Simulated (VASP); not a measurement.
# Mn (P6_3/mmc) in VASP: a series of runs

Mn is run at these levels: PBEsol; tasks: single point, relaxation of cell and atoms.

Everything below comes from runs of VASP 6.6.1. Logs are shortened: lines on timing, memory, paths and dates and some standing lists are left out, and cuts for length are marked.

## 1. The cell of the first run

It takes space group P6_3/mmc (No. 194, hexagonal). Conventional cell: a = 2.450 Å, b = 2.450 Å, c = 3.974 Å, α = 90.00°, β = 90.00°, γ = 120.00°. Mn (site symmetry -6m2) has 12 Mn at 2.44 to 2.45 Å within 3.2 Å.

This isn't the form of Mn at room conditions, which is a 58-atom cubic cell.

## 2. Single point, PBEsol

File INCAR:

```
ALGO = Normal
EDIFF = 1E-6
ENCUT = 520
GGA = PS
ISIF = 2
ISMEAR = 0
LASPH = True
LCHARG = True
LELF = True
LREAL = False
LVHAR = True
LWAVE = False
NBANDS = 20
NELM = 100
PREC = Accurate
SIGMA = 0.1
```

File KPOINTS:

```
k-points
0
Gamma
  12 12 6
```

File POSCAR:

```
Mn
1.0
    2.4497528627      0.0000000000      0.0000000000
   -1.2248764313      2.1215482121      0.0000000000
    0.0000000000      0.0000000000      3.9743250382
Mn
2
Direct
    0.3333333333      0.6666666667      0.2500000000
    0.6666666667      0.3333333333      0.7500000000
```

Potentials or basis: VASP PAW PBE potentials, release 64 (Mn_pv).

Command:

```sh
$ cat potpaw_PBE.64/Mn_pv/POTCAR > POTCAR
$ mpirun -np 1 vasp_std > vasp.out
```

OUTCAR:

```text
EDIFF = 1E-6
   ENCUT = 520
   GGA = PS
   ISIF = 2
   ISMEAR = 0
   LASPH = True
   LREAL = False
   NELM = 100
   PREC = Accurate

 ion  position               nearest neighbor table
   1  0.333  0.667  0.250-   2 2.44   2 2.44   2 2.44   2 2.44   2 2.44   2 2.44
   2  0.667  0.333  0.750-   1 2.44   1 2.44   1 2.44   1 2.44   1 2.44   1 2.44

  LATTYP: Found a hexagonal cell.
 ALAT       =     2.4497528627
 C/A-ratio  =     1.6223371340

  Lattice vectors:

 A1 = (   2.4497528627,   0.0000000000,   0.0000000000)
 A2 = (  -1.2248764313,   2.1215482121,   0.0000000000)
 A3 = (   0.0000000000,   0.0000000000,   3.9743250382)

Analysis of symmetry for initial positions (statically):
=====================================================================
 Subroutine PRICEL returns:
 Original cell was already a primitive cell.

 Routine SETGRP: Setting up the symmetry group for a
 hexagonal supercell.

 Subroutine GETGRP returns: Found 24 space group operations
 (whereof 12 operations were pure point group operations)
 out of a pool of 24 trial point group operations.

The static configuration has the point symmetry D_3d.
 The point group associated with its full space group is D_6h.

Analysis of symmetry for dynamics (positions and initial velocities):
=====================================================================
 Subroutine PRICEL returns:
 Original cell was already a primitive cell.

 Routine SETGRP: Setting up the symmetry group for a
 hexagonal supercell.

 Subroutine GETGRP returns: Found 24 space group operations
 (whereof 12 operations were pure point group operations)
 out of a pool of 24 trial point group operations.

The dynamic configuration has the point symmetry D_3d.
 The point group associated with its full space group is D_6h.

 Subroutine INISYM returns: Found 24 space group operations
 (whereof 12 operations are pure point group operations),
 and found     1 'primitive' translations

----------------------------------------------------------------------------------------

                                     Primitive cell

  volume of cell :      20.6556

  direct lattice vectors                    reciprocal lattice vectors
     2.449752863  0.000000000  0.000000000     0.408204442  0.235676944  0.000000000
    -1.224876431  2.121548212  0.000000000     0.000000000  0.471353889  0.000000000
     0.000000000  0.000000000  3.974325038     0.000000000  0.000000000  0.251615052

  length of vectors
     2.449752863  2.449752863  3.974325038     0.471353889  0.471353889  0.251615052

  position of ions in fractional coordinates (direct lattice)
     0.333333333  0.666666667  0.250000000
     0.666666667  0.333333333  0.750000000

  ion indices of the primitive-cell ions
   primitive index   ion index
                 1           1
                 2           2

----------------------------------------------------------------------------------------

 KPOINTS: k-points

Automatic generation of k-mesh.
 Grid dimensions read from file:
 generate k-points for:   12   12    6

 Generating k-lattice:

  Cartesian coordinates                     Fractional coordinates (reciprocal lattice)
     0.034017037  0.019639745  0.000000000     0.083333333  0.000000000  0.000000000
     0.000000000  0.039279491  0.000000000     0.000000000  0.083333333  0.000000000
     0.000000000  0.000000000  0.041935842     0.000000000  0.000000000  0.166666667

  Length of vectors
     0.039279491  0.039279491  0.041935842

  Shift w.r.t. Gamma in fractional coordinates (k-lattice)
     0.000000000  0.000000000  0.000000000

 Subroutine IBZKPT returns following result:
 ===========================================

 Found     76 irreducible k-points:

 Following reciprocal coordinates:
            Coordinates               Weight
  0.000000  0.000000  0.000000      1.000000
  0.083333  0.000000  0.000000      6.000000
  0.166667  0.000000  0.000000      6.000000
  0.250000  0.000000  0.000000      6.000000
  0.333333  0.000000  0.000000      6.000000
  0.416667  0.000000  0.000000      6.000000
[... 16 lines left out ...]
  0.250000  0.000000  0.166667     12.000000
  0.333333  0.000000  0.166667     12.000000
 [... further k-points ...]
   k-points           NKPTS =     76   k-points in BZ     NKDIM =     76   number of bands    NBANDS=     20
   number of dos      NEDOS =    301   number of ions     NIONS =      2
   total plane-waves  NPLWV =   9720
   dimension x,y,z NGX =    18 NGY =   18 NGZ =   30
   dimension x,y,z NGXF=    36 NGYF=   36 NGZF=   60
   ions per type =               2
   NGX,Y,Z   is equivalent  to a cutoff of  12.22, 12.22, 12.55 a.u.
   NGXF,Y,Z  is equivalent  to a cutoff of  24.43, 24.43, 25.10 a.u.
 SYSTEM =  unknown system
   PREC   = accura    normal or accurate (medium, high low for compatibility)
   ISTART =      0    job   : 0-new  1-cont  2-samecut
   ICHARG =      2    charge: 1-file 2-atom 10-const
   ISPIN  =      1    spin polarized calculation?
   LNONCOLLINEAR =      F non collinear calculations
   LSORBIT =      F    spin-orbit coupling
   LASPH  =      T    aspherical Exc in radial PAW
   ENCUT  =  520.0 eV  38.22 Ry    6.18 a.u.   4.55  4.55  7.39*2*pi/ulx,y,z
   NELM   =    100;   NELMIN=  2; NELMDL= -5     # of ELM steps
   EDIFF  = 0.1E-05   stopping-criterion for ELM
   LREAL  =      F    real-space projection
   EDIFFG = 0.1E-04   stopping-criterion for IOM
   NSW    =      0    number of steps for IOM
   IBRION =     -1    ionic relax: 0-MD 1-quasi-New 2-CG
   NFREE  =      0    steps in history (QN), initial steepest desc. (CG)
   ISIF   =      2    stress and relaxation
   ISYM   =      2    0-nonsym 1-usesym 2-fastsym
   POTIM  = 0.5000    time-step for ionic-motion
   TEBEG  =    0.0;   TEEND  =   0.0 temperature during run
   PSTRESS=    0.0 pullay stress
   NELECT =      26.0000    total number of electrons
   NUPDOWN=      -1.0000    fix difference up-down
   EMIN   =  10.00;   EMAX   =-10.00  energy-range for DOS
   EFERMI =   0.00;   METHOD = LEGACY
   ISMEAR =     0;   SIGMA  =   0.10  broadening in eV -4-tet -1-fermi 0-gaus
   EFERMI_NEDOS =   21; number of points for ismear=-14 and -15
   IALGO  =     38    algorithm
   IMIX   =      4    mixing-type and parameters
     AMIX     =   0.40;   BMIX     =  1.00
     AMIX_MAG =   1.60;   BMIX_MAG =  1.00
  volume/ion in A,a.u.               =      10.33        69.70
  Fermi-wavevector in a.u.,A,eV,Ry     =   1.767610  3.340298 42.510652  3.124445
  Thomas-Fermi vector in A             =   2.834961
   LORBIT       =      0    0 simple, 1 ext, 2 COOP (PROOUT), +10 PAW based schemes
   GGA     = PS    functional components
   LHFCALC =     F    Hartree Fock is set to
   AEXX    =    0.0000 exact exchange contribution
   IVDW    =     0    specifies the selected vdW correction
   LEPSILON=     F    determine dielectric tensor
   LRPA    =     F    only Hartree local field effects (RPA)
 non-spin polarized calculation
 Gauss-broadening in eV      SIGMA  =   0.10
  energy-cutoff  :      520.00
  volume of cell :       20.66
 maximum number of plane-waves:       574
   NGX =  9   NGY =  9   NGZ = 15

 number of electron      26.0000024 magnetization

 Free energy of the ion-electron system (eV)
  ---------------------------------------------------
  ext. energy  EPLUGINS =         0.00000000
  ---------------------------------------------------
  free energy    TOTEN  =       -19.41531623 eV

  energy without entropy =      -19.39937805  energy(sigma->0) =      -19.40734714

 E-fermi :  10.7546     XC(G=0): -14.4333

 val. band max:       10.7532229693   @ k =   0.0000   0.0000   0.1667
 cond. band min:      10.7604853780   @ k =   0.4167   0.0000   0.1667
 fundamental gap:      0.0072624088
 Fermi energy:        10.7546256643

 k-point     1 :       0.0000    0.0000    0.0000
  band No.  band energies     occupation
      1     -37.4332      2.00000
      2     -36.6710      2.00000
      3     -36.6710      2.00000
      4     -36.5535      2.00000
      5     -36.5535      2.00000
      6     -36.5466      2.00000
[... 12 lines left out ...]
     19      20.4681      0.00000
     20      31.8334      0.00000

 k-point     2 :       0.0833    0.0000    0.0000
  band No.  band energies     occupation
      1     -37.4133      2.00000
      2     -36.7149      2.00000
      3     -36.6850      2.00000
      4     -36.5991      2.00000
      5     -36.5600      2.00000
      6     -36.5539      2.00000
[... 12 lines left out ...]
     19      20.4649      0.00000
     20      31.3853      0.00000

 k-point     3 :       0.1667    0.0000    0.0000
  band No.  band energies     occupation
      1     -37.3566      2.00000
      2     -36.8355      2.00000
      3     -36.7221      2.00000
      4     -36.7211      2.00000
      5     -36.5786      2.00000
      6     -36.5763      2.00000
[... 12 lines left out ...]
     19      20.4708      0.00000
     20      29.0698      0.00000

 k-point     4 :       0.2500    0.0000    0.0000
  band No.  band energies     occupation
      1     -37.2716      2.00000
      2     -37.0017      2.00000
      3     -36.8824      2.00000
      4     -36.7709      2.00000
      5     -36.6141      2.00000
      6     -36.6056      2.00000
[... 12 lines left out ...]
     19      20.4962      0.00000
     20      25.8649      0.00000

 k-point     5 :       0.3333    0.0000    0.0000
  band No.  band energies     occupation
      1     -37.1723      2.00000
      2     -37.1688      2.00000
      3     -37.0381      2.00000
      4     -36.8183      2.00000
      5     -36.6661      2.00000
      6     -36.6338      2.00000
[... 12 lines left out ...]
     19      20.1833      0.00000
     20      23.2911      0.00000
[... 353 lines left out ...]
      6     -36.5684      2.00000
[... 12 lines left out ...]
     19      21.7999      0.00000
     20      31.2200      0.00000

 k-point    22 :       0.1667    0.0000    0.1667
  band No.  band energies     occupation
      1     -37.3139      2.00000
      2     -36.8216      2.00000
      3     -36.7585      2.00000
      4     -36.7126      2.00000
      5     -36.5982      2.00000
      6     -36.5883      2.00000
[... 12 lines left out ...]
     19      22.0082      0.00000
     20      29.2211      0.00000

 k-point    23 :       0.2500    0.0000    0.1667
  band No.  band energies     occupation
      1     -37.2570      2.00000
      2     -36.9736      2.00000
      3     -36.9117      2.00000
      4     -36.7599      2.00000
      5     -36.6287      2.00000
      6     -36.6168      2.00000
[... 12 lines left out ...]
     19      22.4177      0.00000
     20      26.0979      0.00000

 k-point    24 :       0.3333    0.0000    0.1667
  band No.  band energies     occupation
      1     -37.2527      2.00000
      2     -37.0974      2.00000
      3     -37.0252      2.00000
      4     -36.8060      2.00000
      5     -36.6699      2.00000
      6     -36.6463      2.00000
[... 12 lines left out ...]
     19      22.4375      0.00000
     20      23.8384      0.00000

 [... further k-points ...]

------------------------ aborting loop because EDIFF is reached ----------------------------------------

  FORCE on cell =-STRESS in cart. coord.  units (eV):
  Direction    XX          YY          ZZ          XY          YZ          ZX
  --------------------------------------------------------------------------------------
  -------------------------------------------------------------------------------------
  Total       -0.0029735     -0.0029735     -0.0387370     -0.0000000      0.0000000     -0.0000000
  in kB       -0.2306438     -0.2306438     -3.0046807     -0.0000000      0.0000000     -0.0000000
  external PRESSURE =      -1.1553228 kB  Pullay stress =       0.0000000 kB

 VOLUME and BASIS-vectors are now :
 -----------------------------------------------------------------------------
  energy-cutoff  :      520.00
  volume of cell :       20.66
      direct lattice vectors                 reciprocal lattice vectors
     2.449752863  0.000000000  0.000000000     0.408204442  0.235676944  0.000000000
    -1.224876431  2.121548212  0.000000000     0.000000000  0.471353889  0.000000000
     0.000000000  0.000000000  3.974325038     0.000000000  0.000000000  0.251615052

 POSITION                                       TOTAL-FORCE (eV/Angst)
 -----------------------------------------------------------------------------------
     -0.00000      1.41437      0.99358        -0.000000      0.000000      0.000000
      1.22488      0.70718      2.98074         0.000000     -0.000000      0.000000
 -----------------------------------------------------------------------------------
    total drift:                               -0.000000      0.000000     -0.000000

  FREE ENERGIE OF THE ION-ELECTRON SYSTEM (eV)
  ---------------------------------------------------
  free  energy   TOTEN  =       -19.4153162282 eV

  energy  without entropy=      -19.3993780490  energy(sigma->0) =      -19.40734714
```

Run time: 36 s. Hardware: 1 thread of Intel Xeon 8259CL, shared host; peak memory 0.14 GiB.

Results:

* Free energy: -19.4153 eV
* Pressure: -0.1 GPa
* Band gap on the k mesh: zero (bands 13 and 14 overlap by 2.13 eV)

Stress tensor (GPa, compression positive):
```
-0.02  0.00  0.00
 0.00 -0.02  0.00
 0.00  0.00 -0.30
```

Caveat: the PAW data sets were made with another functional, which shifts forces and pressure a little; the run has no spin polarisation. Spin polarisation is off, so any magnetic state and its effect on volume and gap are missing.

(Part 1 of 2 ends here.)
